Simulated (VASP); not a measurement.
# Ba3HfO (P4/mmm) in VASP: relaxation of cell and atoms with PBE

Aim: the relaxation of cell and atoms of Ba3HfO with PBE.

Everything below comes from runs of VASP 6.6.1. Logs are shortened: lines on timing, memory, paths and dates and some standing lists are left out, and cuts for length are marked.

## 1. The cell of the first run

It takes space group P4/mmm (No. 123, tetragonal). Conventional cell: a = 6.559 Å, b = 6.559 Å, c = 4.131 Å, α = 90.00°, β = 90.00°, γ = 90.00°. Ba (site symmetry mmm) has 2 O at 3.28 Å and 6 Ba at 3.88 to 4.13 Å and 4 Hf at 3.88 Å within 4.3 Å. Ba (site symmetry 4/mmm) has 10 Ba at 3.88 to 4.13 Å and 4 Hf at 4.64 Å and 8 O at 5.08 Å within 5.1 Å. Within 2.7 Å of Hf (site symmetry 4/mmm) lie 2 O at 2.07 Å. O (site symmetry 4/mmm) has 2 Hf at 2.07 Å within 2.7 Å.

The cell was generated, and may not be a known phase.

## 2. Relaxation of cell and atoms, PBE

INCAR reads:

```
ALGO = Normal
EDIFF = 1E-6
EDIFFG = -0.01
ENCUT = 600
GGA = PE
IBRION = 2
ISIF = 3
ISMEAR = 0
LASPH = True
LCHARG = False
LREAL = False
LWAVE = False
NELM = 100
NSW = 100
PREC = Accurate
SIGMA = 0.1
```

KPOINTS reads:

```
k-points
0
Gamma
  6 6 10
```

POSCAR reads:

```
Ba3HfO
1.0
    6.5592478912      0.0000000000      0.0000000000
    0.0000000000      6.5592478912      0.0000000000
    0.0000000000      0.0000000000      4.1306259348
Ba Hf O
3 1 1
Direct
    0.5000000000      0.0000000000      0.5000000000
    0.0000000000      0.5000000000      0.5000000000
    0.0000000000      0.0000000000      0.0000000000
    0.5000000000      0.5000000000      0.0000000000
    0.5000000000      0.5000000000      0.5000000000
```

Potentials or basis: VASP PAW PBE potentials, release 64 (Ba_sv, Hf_pv, O).

Launch:

```console
> cat potpaw_PBE.64/Ba_sv/POTCAR potpaw_PBE.64/Hf_pv/POTCAR potpaw_PBE.64/O/POTCAR > POTCAR
> mpirun -np 1 vasp_std > vasp.out
```

OUTCAR:

```text
EDIFF = 1E-6
   EDIFFG = -0.01
   ENCUT = 600
   GGA = PE
   IBRION = 2
   ISIF = 3
   ISMEAR = 0
   LASPH = True
   LREAL = False
   NELM = 100
   NSW = 100
   PREC = Accurate

 ion  position               nearest neighbor table
   1  0.500  0.000  0.500-   5 3.28   5 3.28   3 3.88   3 3.88   4 3.88   4 3.88   4 3.88   4 3.88
                             3 3.88   3 3.88   2 4.64   2 4.64   2 4.64   2 4.64
   2  0.000  0.500  0.500-   5 3.28   5 3.28   3 3.88   3 3.88   4 3.88   3 3.88   3 3.88   4 3.88
                             4 3.88   4 3.88   1 4.64   1 4.64   1 4.64   1 4.64
   3  0.000  0.000  0.000-   1 3.88   2 3.88   1 3.88   2 3.88   2 3.88   2 3.88   1 3.88   1 3.88

   4  0.500  0.500  0.000-   5 2.07   5 2.07   1 3.88   1 3.88   2 3.88   2 3.88   1 3.88   1 3.88
                             2 3.88   2 3.88
   5  0.500  0.500  0.500-   4 2.07   4 2.07   1 3.28   2 3.28   1 3.28   2 3.28

  LATTYP: Found a simple tetragonal cell.
 ALAT       =     6.5592478912
 C/A-ratio  =     0.6297407879

  Lattice vectors:

 A1 = (   6.5592478912,   0.0000000000,   0.0000000000)
 A2 = (   0.0000000000,   6.5592478912,   0.0000000000)
 A3 = (   0.0000000000,   0.0000000000,   4.1306259348)

Analysis of symmetry for initial positions (statically):
=====================================================================
 Subroutine PRICEL returns:
 Original cell was already a primitive cell.

 Routine SETGRP: Setting up the symmetry group for a
 simple tetragonal supercell.

 Subroutine GETGRP returns: Found 16 space group operations
 (whereof 16 operations were pure point group operations)
 out of a pool of 16 trial point group operations.

The static configuration has the point symmetry D_4h.

Analysis of symmetry for dynamics (positions and initial velocities):
=====================================================================
 Subroutine PRICEL returns:
 Original cell was already a primitive cell.

 Routine SETGRP: Setting up the symmetry group for a
 simple tetragonal supercell.

 Subroutine GETGRP returns: Found 16 space group operations
 (whereof 16 operations were pure point group operations)
 out of a pool of 16 trial point group operations.

The dynamic configuration has the point symmetry D_4h.

 Subroutine INISYM returns: Found 16 space group operations
 (whereof 16 operations are pure point group operations),
 and found     1 'primitive' translations

----------------------------------------------------------------------------------------

                                     Primitive cell

  volume of cell :     177.7149

  direct lattice vectors                    reciprocal lattice vectors
     6.559247891  0.000000000  0.000000000     0.152456504  0.000000000  0.000000000
     0.000000000  6.559247891  0.000000000     0.000000000  0.152456504  0.000000000
     0.000000000  0.000000000  4.130625935     0.000000000  0.000000000  0.242094059

  length of vectors
     6.559247891  6.559247891  4.130625935     0.152456504  0.152456504  0.242094059

  position of ions in fractional coordinates (direct lattice)
     0.500000000  0.000000000  0.500000000
     0.000000000  0.500000000  0.500000000
     0.000000000  0.000000000  0.000000000
     0.500000000  0.500000000  0.000000000
     0.500000000  0.500000000  0.500000000

  ion indices of the primitive-cell ions
   primitive index   ion index
                 1           1
                 2           2
                 3           3
                 4           4
                 5           5

----------------------------------------------------------------------------------------

 KPOINTS: k-points

Automatic generation of k-mesh.
 Grid dimensions read from file:
 generate k-points for:    6    6   10

 Generating k-lattice:

  Cartesian coordinates                     Fractional coordinates (reciprocal lattice)
     0.025409417  0.000000000  0.000000000     0.166666667  0.000000000  0.000000000
     0.000000000  0.025409417  0.000000000     0.000000000  0.166666667  0.000000000
     0.000000000  0.000000000  0.024209406     0.000000000  0.000000000  0.100000000

  Length of vectors
     0.025409417  0.025409417  0.024209406

  Shift w.r.t. Gamma in fractional coordinates (k-lattice)
     0.000000000  0.000000000  0.000000000

 Subroutine IBZKPT returns following result:
 ===========================================

 Found     60 irreducible k-points:

 Following reciprocal coordinates:
            Coordinates               Weight
  0.000000  0.000000  0.000000      1.000000
  0.166667  0.000000  0.000000      4.000000
  0.333333  0.000000  0.000000      4.000000
  0.500000  0.000000  0.000000      2.000000
  0.166667  0.166667  0.000000      4.000000
  0.333333  0.166667  0.000000      8.000000
[... 16 lines left out ...]
  0.333333  0.000000  0.200000      8.000000
  0.500000  0.000000  0.200000      4.000000
 [... further k-points ...]
   k-points           NKPTS =     60   k-points in BZ     NKDIM =     60   number of bands    NBANDS=     27
   number of dos      NEDOS =    301   number of ions     NIONS =      5
   total plane-waves  NPLWV = 104976
   dimension x,y,z NGX =    54 NGY =   54 NGZ =   36
   dimension x,y,z NGXF=   108 NGYF=  108 NGZF=   72
   ions per type =               3   1   1
   NGX,Y,Z   is equivalent  to a cutoff of  13.69, 13.69, 14.49 a.u.
   NGXF,Y,Z  is equivalent  to a cutoff of  27.37, 27.37, 28.98 a.u.
 SYSTEM =  unknown system
   PREC   = accura    normal or accurate (medium, high low for compatibility)
   ISTART =      0    job   : 0-new  1-cont  2-samecut
   ICHARG =      2    charge: 1-file 2-atom 10-const
   ISPIN  =      1    spin polarized calculation?
   LNONCOLLINEAR =      F non collinear calculations
   LSORBIT =      F    spin-orbit coupling
   LASPH  =      T    aspherical Exc in radial PAW
   ENCUT  =  600.0 eV  44.10 Ry    6.64 a.u.  13.10 13.10  8.25*2*pi/ulx,y,z
   NELM   =    100;   NELMIN=  2; NELMDL= -5     # of ELM steps
   EDIFF  = 0.1E-05   stopping-criterion for ELM
   LREAL  =      F    real-space projection
   EDIFFG = -.1E-01   stopping-criterion for IOM
   NSW    =    100    number of steps for IOM
   IBRION =      2    ionic relax: 0-MD 1-quasi-New 2-CG
   NFREE  =      1    steps in history (QN), initial steepest desc. (CG)
   ISIF   =      3    stress and relaxation
   ISYM   =      2    0-nonsym 1-usesym 2-fastsym
   POTIM  = 0.5000    time-step for ionic-motion
   TEBEG  =    0.0;   TEEND  =   0.0 temperature during run
   PSTRESS=    0.0 pullay stress
   NELECT =      46.0000    total number of electrons
   NUPDOWN=      -1.0000    fix difference up-down
   EMIN   =  10.00;   EMAX   =-10.00  energy-range for DOS
   EFERMI =   0.00;   METHOD = LEGACY
   ISMEAR =     0;   SIGMA  =   0.10  broadening in eV -4-tet -1-fermi 0-gaus
   EFERMI_NEDOS =   21; number of points for ismear=-14 and -15
   IALGO  =     38    algorithm
   IMIX   =      4    mixing-type and parameters
     AMIX     =   0.40;   BMIX     =  1.00
     AMIX_MAG =   1.60;   BMIX_MAG =  1.00
  volume/ion in A,a.u.               =      35.54       239.86
  Fermi-wavevector in a.u.,A,eV,Ry     =   1.043325  1.971598 14.810299  1.088526
  Thomas-Fermi vector in A             =   2.178029
   LORBIT       =      0    0 simple, 1 ext, 2 COOP (PROOUT), +10 PAW based schemes
   GGA     = PE    functional components
   LHFCALC =     F    Hartree Fock is set to
   AEXX    =    0.0000 exact exchange contribution
   IVDW    =     0    specifies the selected vdW correction
   LEPSILON=     F    determine dielectric tensor
   LRPA    =     F    only Hartree local field effects (RPA)
 conjugate gradient relaxation of ions
 non-spin polarized calculation
 Gauss-broadening in eV      SIGMA  =   0.10
  energy-cutoff  :      600.00
  volume of cell :      177.71
 maximum number of plane-waves:      5968
 NGX is ok and might be reduce to    54

--------------------------------------- Ionic step        1  -------------------------------------------

 number of electron      45.9999996 magnetization

 Free energy of the ion-electron system (eV)
  ---------------------------------------------------
  ext. energy  EPLUGINS =         0.00000000
  ---------------------------------------------------
  free energy    TOTEN  =       -24.17129115 eV

  energy without entropy =      -24.14349455  energy(sigma->0) =      -24.15739285

------------------------ aborting loop because EDIFF is reached ----------------------------------------

  FORCE on cell =-STRESS in cart. coord.  units (eV):
  Direction    XX          YY          ZZ          XY          YZ          ZX
  --------------------------------------------------------------------------------------
  -------------------------------------------------------------------------------------
  Total        0.2416105      0.2416105     -0.8763597      0.0000000     -0.0000000      0.0000000
  in kB        2.1782237      2.1782237     -7.9007627      0.0000000     -0.0000000      0.0000000
  external PRESSURE =      -1.1814385 kB  Pullay stress =       0.0000000 kB

 VOLUME and BASIS-vectors are now :
 -----------------------------------------------------------------------------
  energy-cutoff  :      600.00
  volume of cell :      177.71
      direct lattice vectors                 reciprocal lattice vectors
     6.559247891  0.000000000  0.000000000     0.152456504  0.000000000  0.000000000
     0.000000000  6.559247891  0.000000000     0.000000000  0.152456504  0.000000000
     0.000000000  0.000000000  4.130625935     0.000000000  0.000000000  0.242094059
[... 118 lines left out ...]
 POSITION                                       TOTAL-FORCE (eV/Angst)
 -----------------------------------------------------------------------------------
      3.29551     -0.00000      2.05147        -0.000000     -0.000000      0.000000
      6.59102      3.29551      2.05147        -0.000000     -0.000000      0.000000
     -0.00000     -0.00000      4.10295         0.000000      0.000000      0.000000
      3.29551      3.29551      4.10295         0.000000      0.000000      0.000000
      3.29551      3.29551      2.05147         0.000000      0.000000      0.000000
 -----------------------------------------------------------------------------------
    total drift:                                0.000000      0.000000      0.000000

  FREE ENERGIE OF THE ION-ELECTRON SYSTEM (eV)
  ---------------------------------------------------
  free  energy   TOTEN  =       -24.1759060410 eV

  energy  without entropy=      -24.1488581846  energy(sigma->0) =      -24.16238211

--------------------------------------- Ionic step        5  -------------------------------------------

 number of electron      45.9999996 magnetization

 Free energy of the ion-electron system (eV)
  ---------------------------------------------------
  ext. energy  EPLUGINS =         0.00000000
  ---------------------------------------------------
  free energy    TOTEN  =       -24.17650551 eV

  energy without entropy =      -24.14927270  energy(sigma->0) =      -24.16288910

 E-fermi :   2.8801     XC(G=0):  -8.7399

 val. band max:        2.8722839151   @ k =   0.0000   0.0000   0.4000
 cond. band min:       2.8861389086   @ k =   0.5000   0.0000   0.3000
 fundamental gap:      0.0138549935
 Fermi energy:         2.8800850862

 k-point     1 :       0.0000    0.0000    0.0000
  band No.  band energies     occupation
      1     -29.0152      2.00000
      2     -28.9128      2.00000
      3     -28.9128      2.00000
      4     -25.5843      2.00000
      5     -25.4354      2.00000
      6     -25.3737      2.00000
[... 19 lines left out ...]
     26       3.6859      0.00000
     27       3.8601      0.00000
[... 667 lines left out ...]
      5     -25.4303      2.00000
      6     -25.3944      2.00000
[... 19 lines left out ...]
     26       3.5847      0.00000
     27       3.8004      0.00000

 [... further k-points ...]
[... 5 lines left out ...]
  --------------------------------------------------------------------------------------
  -------------------------------------------------------------------------------------
  Total        0.0160620      0.0160620      0.0203761      0.0000000      0.0000000      0.0000000
  in kB        0.1434179      0.1434179      0.1819385      0.0000000      0.0000000      0.0000000
  external PRESSURE =       0.1562581 kB  Pullay stress =       0.0000000 kB

 VOLUME and BASIS-vectors are now :
 -----------------------------------------------------------------------------
  energy-cutoff  :      600.00
  volume of cell :      179.43
      direct lattice vectors                 reciprocal lattice vectors
     6.614022143 -0.000000000  0.000000000     0.151193930  0.000000000  0.000000000
     0.000000000  6.614022143 -0.000000000    -0.000000000  0.151193930  0.000000000
    -0.000000000 -0.000000000  4.101812632    -0.000000000  0.000000000  0.243794656

 POSITION                                       TOTAL-FORCE (eV/Angst)
 -----------------------------------------------------------------------------------
      3.30701     -0.00000      2.05091         0.000000      0.000000      0.000000
     -0.00000      3.30701      2.05091        -0.000000     -0.000000      0.000000
      0.00000      0.00000     -0.00000         0.000000      0.000000      0.000000
      3.30701      3.30701     -0.00000         0.000000      0.000000      0.000000
      3.30701      3.30701      2.05091        -0.000000     -0.000000      0.000000
 -----------------------------------------------------------------------------------
    total drift:                                0.000000      0.000000      0.000000

  FREE ENERGIE OF THE ION-ELECTRON SYSTEM (eV)
  ---------------------------------------------------
  free  energy   TOTEN  =       -24.1765055051 eV

  energy  without entropy=      -24.1492727049  energy(sigma->0) =      -24.16288910

 reached required accuracy - stopping structural energy minimisation
```

Wall time 28 min (1 thread of Intel Xeon 6975P-C (Granite Rapids), shared host); peak memory 0.59 GiB.

What came out:

| Property | Result |
| --- | --- |
| Free energy | -24.1765 eV |
| Relaxed volume | 35.89 Å³/atom |
| Relaxed cell | a = 6.614 Å, b = 6.614 Å, c = 4.102 Å, α = 90.00°, β = 90.00°, γ = 90.00° |
| Space group after relaxing (to 0.1 Å) | P4/mmm (No. 123) |
| Energy gained by relaxing | 1.0 meV/atom |
| Ionic steps | 5 |
| Pressure after relaxing | 0.0 GPa |
| Band gap on the k mesh | zero (bands 23 and 24 overlap by 0.45 eV) |

The path:
| step | energy change (eV) | largest force (eV/Å) | pressure (GPa) | volume (Å³) |
| --- | --- | --- | --- | --- |
| 1 | 0.0000 | 0.0000 | -0.12 | 177.71 |
| 2 | -0.0030 | 0.0000 | 0.32 | 177.03 |
| 3 | -0.0033 | 0.0000 | 0.22 | 177.20 |
| 4 | -0.0046 | 0.0000 | 0.12 | 178.24 |
| 5 | -0.0052 | 0.0000 | 0.02 | 179.43 |

Final structure:
```cif
data_structure
_symmetry_space_group_name_H-M 'P 1'
_symmetry_Int_Tables_number 1
_cell_length_a 6.6140
_cell_length_b 6.6140
_cell_length_c 4.1018
_cell_angle_alpha 90.000
_cell_angle_beta 90.000
_cell_angle_gamma 90.000
_cell_volume 179.43
loop_
_atom_site_label
_atom_site_type_symbol
_atom_site_fract_x
_atom_site_fract_y
_atom_site_fract_z
_atom_site_occupancy
Ba1 Ba 0.50000 0.00000 0.50000 1
Ba2 Ba 0.00000 0.50000 0.50000 1
Ba3 Ba 0.00000 0.00000 0.00000 1
Hf1 Hf 0.50000 0.50000 0.00000 1
O1 O 0.50000 0.50000 0.50000 1
```

Levels at points of the mesh, in eV from the Fermi level:
| k point | band 19 | band 20 | band 21 | band 22 | band 23 | band 24 | band 25 | band 26 | band 27 |
| --- | --- | --- | --- | --- | --- | --- | --- | --- | --- |
| (0.00, 0.00, 0.00) | -4.01 | -3.14 | -1.32 | -1.25 | -1.08 | 0.66 | 0.66 | 0.81 | 0.98 |
| (0.50, 0.00, 0.00) | -4.02 | -2.18 | -1.56 | -0.56 | -0.23 | 0.06 | 0.18 | 0.77 | 1.19 |
| (0.50, 0.50, 0.00) | -4.04 | -1.53 | -0.59 | -0.59 | -0.59 | 0.22 | 0.81 | 0.94 | 0.94 |
| (0.00, 0.00, 0.50) | -5.06 | -1.35 | -0.09 | -0.09 | 0.25 | 0.32 | 0.67 | 1.01 | 1.15 |
| (0.50, 0.00, 0.50) | -5.08 | -1.73 | -0.50 | -0.41 | -0.30 | 0.15 | 0.43 | 0.56 | 1.35 |
| (0.50, 0.50, 0.50) | -5.39 | -2.31 | -1.16 | -0.62 | -0.62 | -0.20 | 0.29 | 1.84 | 1.84 |

Caveat: spin-orbit coupling is left out, which moves the levels of the heavy elements.
